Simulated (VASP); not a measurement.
# C20O in VASP: further runs

C20O is run at these levels: PBE; tasks: single point.

Everything below comes from runs of VASP 6.6.1. Logs are shortened: lines on timing, memory, paths and dates and some standing lists are left out, and cuts for length are marked.

### 1 The cell of the first run

The cell holds a wire or tube with vacuum around it, 21 atoms: a = 8.544 Å, b = 8.872 Å, c = 20.279 Å, α = 90.00°, β = 90.00°, γ = 103.93°.

### 2 Single point, PBE

The input, INCAR:

```
SYSTEM = C20O
PREC     = Accurate       ! precision mode
ENCUT    = 520            ! plane-wave cutoff, eV
EDIFF    = 1E-6           ! SCF threshold, eV
ISMEAR   = 0              ! smearing method
SIGMA    = 0.1            ! smearing width, eV
LREAL    = Auto         
LASPH    = .True.         ! aspherical terms in the spheres
NELM     = 100            ! most SCF steps
ALGO     = Normal         ! electronic algorithm
ISIF     = 2              ! what is computed and relaxed
LWAVE    = .False.        ! write WAVECAR
LCHARG   = .False.        ! write CHGCAR
LDIPOL   = .True.       
IDIPOL   = 3            
DIPOL    = 0.5 0.5 0.320
GGA      = PE             ! functional
NBANDS   = 59             ! bands
```

The input, KPOINTS:

```
Automatic mesh
0
Gamma
  4 3 1
  0 0 0
```

The input, POSCAR:

```
C20O
1.0
    8.5436715405      0.0000000000      0.0000000000
   -2.1359178851      8.6110540208      0.0000000000
    0.0000000000      0.0000000000     20.2788032239
C O
20 1
Direct
    0.0782061927      0.9794914374      0.1972502990
    0.5782061927      0.9794914374      0.1972502990
    0.4115395260      0.9794914374      0.1972502990
    0.9115395260      0.9794914374      0.1972502990
    0.3230790521      0.9589828748      0.2574344206
    0.8230790520      0.9589828748      0.2574344206
    0.1564123854      0.9589828748      0.2574344206
    0.6564123854      0.9589828748      0.2574344206
    0.0669022322      0.9383832545      0.3175270258
    0.5669022322      0.9383832545      0.3175270258
    0.4022890672      0.9383830569      0.3175270292
    0.9022890672      0.9383830569      0.3175270292
    0.3111132839      0.9176696404      0.3778998177
    0.8111132839      0.9176696404      0.3778998177
    0.1477212297      0.9176696493      0.3778997293
    0.6477212297      0.9176696493      0.3778997293
    0.0473700365      0.8987970040      0.4329048735
    0.5473700365      0.8987970040      0.4329048735
    0.4020265048      0.8987962851      0.4329053903
    0.9020265048      0.8987962851      0.4329053903
    0.1723700365      1.6487970040      0.3837399075
```

Potentials or basis: VASP PAW PBE potentials, release 64 (C, O).

Launch:

```console
cat potpaw_PBE.64/C/POTCAR potpaw_PBE.64/O/POTCAR > POTCAR
mpirun -np 1 vasp_std > vasp.out
```

OUTCAR:

```text
SYSTEM = C20O
   PREC = Accurate
   ENCUT = 520
   EDIFF = 1E-6
   ISMEAR = 0
   LREAL = Auto
   LASPH = .True.
   NELM = 100
   ISIF = 2
   GGA = PE

 ion  position               nearest neighbor table
   1  0.078  0.979  0.197-   4 1.42   7 1.42
   2  0.578  0.979  0.197-   3 1.42   8 1.42
   3  0.412  0.979  0.197-   2 1.42   5 1.42
   4  0.912  0.979  0.197-   1 1.42   6 1.42
   5  0.323  0.959  0.257-   7 1.42   3 1.42  11 1.43
   6  0.823  0.959  0.257-   8 1.42   4 1.42  12 1.43
   7  0.156  0.959  0.257-   5 1.42   1 1.42   9 1.43
   8  0.656  0.959  0.257-   6 1.42   2 1.42  10 1.43
   9  0.067  0.938  0.318-  12 1.41   7 1.43  15 1.44
  10  0.567  0.938  0.318-  11 1.41   8 1.43  16 1.44
  11  0.402  0.938  0.318-  10 1.41   5 1.43  13 1.44
  12  0.902  0.938  0.318-   9 1.41   6 1.43  14 1.44
  13  0.311  0.918  0.378-  19 1.39  15 1.40  11 1.44
  14  0.811  0.918  0.378-  20 1.39  16 1.40  12 1.44
  15  0.148  0.918  0.378-  17 1.39  13 1.40   9 1.44
  16  0.648  0.918  0.378-  18 1.39  14 1.40  10 1.44
  17  0.047  0.899  0.433-  20 1.24  15 1.39
  18  0.547  0.899  0.433-  19 1.24  16 1.39
  19  0.402  0.899  0.433-  18 1.24  13 1.39
  20  0.902  0.899  0.433-  17 1.24  14 1.39
  21  0.172  0.649  0.384-

  LATTYP: Found a simple monoclinic cell.
 ALAT       =     8.5436715405
 B/A-ratio  =     2.3735466805
 C/A-ratio  =     1.0384295166
 COS(beta)  =    -0.2407481644

  Lattice vectors:

 A1 = (   8.5436715405,   0.0000000000,   0.0000000000)
 A2 = (   0.0000000000,   0.0000000000, -20.2788032239)
 A3 = (  -2.1359178851,   8.6110540208,   0.0000000000)

Analysis of symmetry for initial positions (statically):
=====================================================================
 Subroutine PRICEL returns:
 Original cell was already a primitive cell.

 Routine SETGRP: Setting up the symmetry group for a
 simple monoclinic supercell.

 Subroutine GETGRP returns: Found  1 space group operations
 (whereof  1 operations were pure point group operations)
 out of a pool of  4 trial point group operations.

The static configuration has the point symmetry C_1 .

Analysis of symmetry for dynamics (positions and initial velocities):
=====================================================================
 Subroutine PRICEL returns:
 Original cell was already a primitive cell.

 Routine SETGRP: Setting up the symmetry group for a
 simple monoclinic supercell.

 Subroutine GETGRP returns: Found  1 space group operations
 (whereof  1 operations were pure point group operations)
 out of a pool of  4 trial point group operations.

The dynamic configuration has the point symmetry C_1 .

 Subroutine INISYM returns: Found  1 space group operations
 (whereof  1 operations are pure point group operations),
 and found     1 'primitive' translations

----------------------------------------------------------------------------------------

                                     Primitive cell

  volume of cell :    1491.9119

  direct lattice vectors                    reciprocal lattice vectors
     8.543671541  0.000000000  0.000000000     0.117045698  0.029032451  0.000000000
    -2.135917885  8.611054021  0.000000000     0.000000000  0.116129802  0.000000000
     0.000000000  0.000000000 20.278803224     0.000000000  0.000000000  0.049312575

  length of vectors
     8.543671541  8.872000708 20.278803224     0.120592614  0.116129802  0.049312575

  position of ions in fractional coordinates (direct lattice)
     0.078206193  0.979491437  0.197250299
     0.578206193  0.979491437  0.197250299
     0.411539526  0.979491437  0.197250299
     0.911539526  0.979491437  0.197250299
     0.323079052  0.958982875  0.257434421
     0.823079052  0.958982875  0.257434421
[... 13 lines left out ...]
     0.902026505  0.898796285  0.432905390
     0.172370036  0.648797004  0.383739908

  ion indices of the primitive-cell ions
   primitive index   ion index
                 1           1
                 2           2
                 3           3
                 4           4
                 5           5
                 6           6
[... 13 lines left out ...]
                20          20
                21          21

----------------------------------------------------------------------------------------

 KPOINTS: Automatic mesh

Automatic generation of k-mesh.
 Grid dimensions read from file:
 generate k-points for:    4    3    1

 Generating k-lattice:

  Cartesian coordinates                     Fractional coordinates (reciprocal lattice)
     0.029261425  0.007258113  0.000000000     0.250000000  0.000000000  0.000000000
     0.000000000  0.038709934  0.000000000     0.000000000  0.333333333  0.000000000
     0.000000000  0.000000000  0.049312575     0.000000000  0.000000000  1.000000000

  Length of vectors
     0.030148154  0.038709934  0.049312575

  Shift w.r.t. Gamma in fractional coordinates (k-lattice)
     0.000000000  0.000000000  0.000000000

 Subroutine IBZKPT returns following result:
 ===========================================

 Found      7 irreducible k-points:

 Following reciprocal coordinates:
            Coordinates               Weight
  0.000000  0.000000  0.000000      1.000000
  0.250000  0.000000  0.000000      2.000000
  0.500000  0.000000  0.000000      1.000000
  0.000000  0.333333  0.000000      2.000000
  0.250000  0.333333  0.000000      2.000000
  0.500000  0.333333  0.000000      2.000000
 -0.250000  0.333333  0.000000      2.000000
   k-points           NKPTS =      7   k-points in BZ     NKDIM =      7   number of bands    NBANDS=     59
   number of dos      NEDOS =    301   number of ions     NIONS =     21
   total plane-waves  NPLWV = 716800
   dimension x,y,z NGX =    64 NGY =   70 NGZ =  160
   dimension x,y,z NGXF=   128 NGYF=  140 NGZF=  320
   ions per type =              20   1
   NGX,Y,Z   is equivalent  to a cutoff of  12.45, 13.12, 13.12 a.u.
   NGXF,Y,Z  is equivalent  to a cutoff of  24.91, 26.23, 26.23 a.u.
 SYSTEM =  C20O
   PREC   = accura    normal or accurate (medium, high low for compatibility)
   ISTART =      0    job   : 0-new  1-cont  2-samecut
   ICHARG =      2    charge: 1-file 2-atom 10-const
   ISPIN  =      1    spin polarized calculation?
   LNONCOLLINEAR =      F non collinear calculations
   LSORBIT =      F    spin-orbit coupling
   LASPH  =      T    aspherical Exc in radial PAW
   ENCUT  =  520.0 eV  38.22 Ry    6.18 a.u.  15.89 16.50 37.71*2*pi/ulx,y,z
   NELM   =    100;   NELMIN=  2; NELMDL= -5     # of ELM steps
   EDIFF  = 0.1E-05   stopping-criterion for ELM
   LREAL  =      T    real-space projection
   EDIFFG = 0.1E-04   stopping-criterion for IOM
   NSW    =      0    number of steps for IOM
   IBRION =     -1    ionic relax: 0-MD 1-quasi-New 2-CG
   NFREE  =      0    steps in history (QN), initial steepest desc. (CG)
   ISIF   =      2    stress and relaxation
   ISYM   =      2    0-nonsym 1-usesym 2-fastsym
   POTIM  = 0.5000    time-step for ionic-motion
   TEBEG  =    0.0;   TEEND  =   0.0 temperature during run
   PSTRESS=    0.0 pullay stress
   NELECT =      86.0000    total number of electrons
   NUPDOWN=      -1.0000    fix difference up-down
   EMIN   =  10.00;   EMAX   =-10.00  energy-range for DOS
   EFERMI =   0.00;   METHOD = LEGACY
   ISMEAR =     0;   SIGMA  =   0.10  broadening in eV -4-tet -1-fermi 0-gaus
   EFERMI_NEDOS =   21; number of points for ismear=-14 and -15
   IALGO  =     38    algorithm
   IMIX   =      4    mixing-type and parameters
     AMIX     =   0.40;   BMIX     =  1.00
     AMIX_MAG =   1.60;   BMIX_MAG =  1.00
  volume/ion in A,a.u.               =      71.04       479.42
  Fermi-wavevector in a.u.,A,eV,Ry     =   0.632402  1.195067  5.441410  0.399932
  Thomas-Fermi vector in A             =   1.695706
   LORBIT       =      0    0 simple, 1 ext, 2 COOP (PROOUT), +10 PAW based schemes
   GGA     = PE    functional components
   LHFCALC =     F    Hartree Fock is set to
   AEXX    =    0.0000 exact exchange contribution
   IVDW    =     0    specifies the selected vdW correction
   LEPSILON=     F    determine dielectric tensor
   LRPA    =     F    only Hartree local field effects (RPA)
 non-spin polarized calculation
 Gauss-broadening in eV      SIGMA  =   0.10
  energy-cutoff  :      520.00
  volume of cell :     1491.91
 maximum number of plane-waves:     40207
   NGX = 31   NGY = 33   NGZ = 75

 dipolmoment           0.000000      0.000000      0.005072 electrons x Angstroem

 number of electron      86.0000002 magnetization

 dipolmoment           0.000000      0.000000     -0.058431 electrons x Angstroem

 Free energy of the ion-electron system (eV)
  ---------------------------------------------------
  ext. energy  EPLUGINS =         0.00000000
  ---------------------------------------------------
  free energy    TOTEN  =      -166.69802261 eV

  energy without entropy =     -166.62980580  energy(sigma->0) =     -166.66391421

 E-fermi :  -4.9584     XC(G=0):  -2.1010

 val. band max:       -4.9961495485   @ k =   0.0000   0.3333   0.0000
 cond. band min:      -4.8789871364   @ k =   0.5000   0.3333   0.0000
 fundamental gap:      0.1171624122
 Fermi energy:        -4.9584128078

 k-point     1 :       0.0000    0.0000    0.0000
  band No.  band energies     occupation
      1     -23.3526      2.00000
      2     -22.0159      2.00000
      3     -21.8478      2.00000
      4     -21.5545      2.00000
      5     -20.3455      2.00000
      6     -20.2018      2.00000
[... 47 lines left out ...]
     54       0.0404      0.00000
     55       0.6230      0.00000

 k-point     2 :       0.2500    0.0000    0.0000
  band No.  band energies     occupation
      1     -23.2634      2.00000
      2     -22.5491      2.00000
      3     -21.4809      2.00000
      4     -21.1638      2.00000
      5     -20.7772      2.00000
      6     -20.0078      2.00000
[... 47 lines left out ...]
     54       0.1785      0.00000
     55       0.6482      0.00000

 k-point     3 :       0.5000    0.0000    0.0000
  band No.  band energies     occupation
      1     -23.0284      2.00000
      2     -22.9582      2.00000
      3     -21.2560      2.00000
      4     -21.2033      2.00000
      5     -20.3252      2.00000
      6     -20.1437      2.00000
[... 47 lines left out ...]
     54      -0.7100      0.00000
     55       0.5243      0.00000

 k-point     4 :       0.0000    0.3333    0.0000
  band No.  band energies     occupation
      1     -23.3526      2.00000
      2     -22.0159      2.00000
      3     -21.8478      2.00000
      4     -21.5545      2.00000
      5     -20.3455      2.00000
      6     -20.2018      2.00000
[... 47 lines left out ...]
     54       0.3338      0.00000
     55       0.6288      0.00000

 k-point     5 :       0.2500    0.3333    0.0000
  band No.  band energies     occupation
      1     -23.2634      2.00000
      2     -22.5491      2.00000
      3     -21.4809      2.00000
      4     -21.1638      2.00000
      5     -20.7772      2.00000
      6     -20.0078      2.00000
[... 47 lines left out ...]
     54       0.5642      0.00000
     55       0.6521      0.00000

 k-point     6 :       0.5000    0.3333    0.0000
  band No.  band energies     occupation
      1     -23.0284      2.00000
      2     -22.9582      2.00000
      3     -21.2560      2.00000
      4     -21.2033      2.00000
      5     -20.3252      2.00000
      6     -20.1436      2.00000
[... 47 lines left out ...]
     54      -0.7111      0.00000
     55       0.6577      0.00000

 k-point     7 :      -0.2500    0.3333    0.0000
  band No.  band energies     occupation
      1     -23.2634      2.00000
      2     -22.5490      2.00000
      3     -21.4809      2.00000
      4     -21.1638      2.00000
      5     -20.7772      2.00000
      6     -20.0078      2.00000
[... 47 lines left out ...]
     54       0.3644      0.00000
     55       0.6441      0.00000
 [bands above 55 left out]

------------------------ aborting loop because EDIFF is reached ----------------------------------------

 vacuum level on the upper side and lower side of the slab       (xc-potential included)        -0.144        -0.009

  FORCE on cell =-STRESS in cart. coord.  units (eV):
  Direction    XX          YY          ZZ          XY          YZ          ZX
  --------------------------------------------------------------------------------------
  -------------------------------------------------------------------------------------
  Total       -2.6061615     -3.1835702     -5.1088984     -0.0047292      0.6957784      0.0067417
  in kB       -2.7987797     -3.4188641     -5.4864910     -0.0050787      0.7472025      0.0072400
  external PRESSURE =      -3.9013783 kB  Pullay stress =       0.0000000 kB

 VOLUME and BASIS-vectors are now :
 -----------------------------------------------------------------------------
  energy-cutoff  :      520.00
  volume of cell :     1491.91
      direct lattice vectors                 reciprocal lattice vectors
     8.543671541  0.000000000  0.000000000     0.117045698  0.029032451  0.000000000
    -2.135917885  8.611054021  0.000000000     0.000000000  0.116129802  0.000000000
     0.000000000  0.000000000 20.278803224     0.000000000  0.000000000  0.049312575

 POSITION                                       TOTAL-FORCE (eV/Angst)
 -----------------------------------------------------------------------------------
     -1.42395      8.43445      4.00000        -6.673753     -0.162378      1.207154
      2.84789      8.43445      4.00000        -6.762475     -0.193466      1.115960
      1.42395      8.43445      4.00000         6.715800     -0.155662      1.184417
      5.69578      8.43445      4.00000         6.731995     -0.190638      1.136224
      0.71197      8.25785      5.22046        -0.095087      0.171578     -1.016348
      4.98381      8.25785      5.22046        -0.301037      0.159663     -1.073970
[... 13 lines left out ...]
      5.78686      7.73958      8.77880         0.227777     -0.052253      0.152125
      0.08690      5.58683      7.78179         0.004440      1.224218      0.002710
 -----------------------------------------------------------------------------------
    total drift:                               -0.035857     -0.004366     -0.017447

  FREE ENERGIE OF THE ION-ELECTRON SYSTEM (eV)
  ---------------------------------------------------
  free  energy   TOTEN  =      -166.6980226103 eV

  energy  without entropy=     -166.6298058013  energy(sigma->0) =     -166.66391421

 vacuum level on the upper side and lower side of the slab         1.108         1.247
```

Wall time 41 min (1 thread of Intel Xeon 8259CL, shared host); peak memory 1.4 GiB.

Results:

```yaml
Free_energy: -166.6980 eV
Largest_force: 6.857 eV/Å
Band_gap_on_the_k_mesh: zero (filled and empty bands touch)
```

Forces in eV/Å, atoms in the order of the input:
```
C   -6.674 -0.162  1.207
C   -6.762 -0.193  1.116
C    6.716 -0.156  1.184
C    6.732 -0.191  1.136
C   -0.095  0.172 -1.016
C   -0.301  0.160 -1.074
C    0.109  0.179 -1.082
C    0.319  0.161 -1.071
C   -0.124  0.149 -0.236
C   -0.154  0.020 -0.175
C    0.148  0.181 -0.326
C    0.134  0.019 -0.161
C    0.428 -0.951 -0.057
C   -0.343  0.038  0.005
C   -0.529 -0.744 -0.005
C    0.340  0.043  0.038
C   -0.247  0.096  0.064
C   -0.230 -0.050  0.149
C    0.301  0.058  0.149
C    0.228 -0.052  0.152
O    0.004  1.224  0.003
```

Levels at points of the mesh, in eV from the Fermi level:
| k point | band 39 | band 40 | band 41 | band 42 | band 43 | band 44 | band 45 | band 46 | band 47 | band 48 |
| --- | --- | --- | --- | --- | --- | --- | --- | --- | --- | --- |
| (0.00, 0.00, 0.00) | -0.99 | -0.87 | -0.35 | -0.15 | -0.08 | -0.04 | 0.84 | 1.17 | 1.23 | 1.26 |
| (0.50, 0.00, 0.00) | -1.16 | -1.12 | -1.12 | -0.09 | -0.04 | 0.08 | 0.65 | 0.65 | 1.76 | 1.78 |

### 3 Single point, PBE

The input, INCAR:

```
SYSTEM = C20O
PREC = Accurate ; ENCUT = 520
EDIFF = 1E-6 ; ISMEAR = 0
SIGMA = 0.1 ; LREAL = Auto
LASPH = .True. ; NELM = 60
ALGO = Normal ; ISIF = 2
LWAVE = .False. ; LCHARG = .False.
LDIPOL = .True. ; IDIPOL = 3
DIPOL = 0.5 0.5 0.323 ; GGA = PE
NBANDS = 59
```

KPOINTS is that of step 2.

POSCAR, as its differences from that of step 2:

```diff
@@ -28,2 +28,2 @@
     0.9020265048      0.8987962851      0.4329053903
-    0.1723700365      1.6487970040      0.3837399075
+    0.4223700365      1.6487970040      0.4442472825
```

Potentials or basis: VASP PAW PBE potentials, release 64 (C, O).

Launch:

```console
cat potpaw_PBE.64/C/POTCAR potpaw_PBE.64/O/POTCAR > POTCAR
mpirun -np 1 vasp_std > vasp.out
```

It took 46 min on 1 thread of Intel Xeon 8259CL, shared host; peak memory 1.4 GiB.

Results (log left out):

* Free energy: -167.1459 eV
* Largest force: 7.260 eV/Å
* Band gap on the k mesh: 0.03 eV

Forces in eV/Å, atoms in the order of the input:
```
C   -7.072 -0.166  1.080
C   -7.174 -0.132  1.035
C    7.184 -0.170  1.035
C    7.079 -0.150  1.079
C   -0.381  0.149 -0.970
C   -0.447  0.144 -0.988
C    0.446  0.150 -1.009
C    0.407  0.134 -1.006
C   -0.094 -0.014 -0.144
C    0.119  0.046 -0.128
C   -0.100  0.024 -0.181
C    0.093 -0.022 -0.160
C   -0.374  0.334 -0.204
C   -0.571  0.032  0.086
C    0.510  0.045  0.092
C    0.465  0.400 -0.343
C   -0.400 -0.022  0.141
C    2.279 -1.947  0.261
C   -2.352 -1.557  0.192
C    0.405 -0.028  0.143
O   -0.023  2.750 -0.010
```

Levels at points of the mesh, in eV from the valence-band top:
| k point | band 39 | band 40 | band 41 | band 42 | band 43 | band 44 | band 45 | band 46 | band 47 | band 48 |
| --- | --- | --- | --- | --- | --- | --- | --- | --- | --- | --- |
| (0.00, 0.00, 0.00) | -0.82 | -0.77 | -0.31 | -0.01 | 0.00 | 0.03 | 1.13 | 1.25 | 1.34 | 1.45 |
| (0.50, 0.00, 0.00) | -1.04 | -1.03 | -1.00 | -0.22 | -0.01 | 0.40 | 0.73 | 0.79 | 1.91 | 1.94 |

Caveat: the smearing spreads over this small gap.

The gap in the log of VASP goes by the Fermi energy; the results here count the filled bands.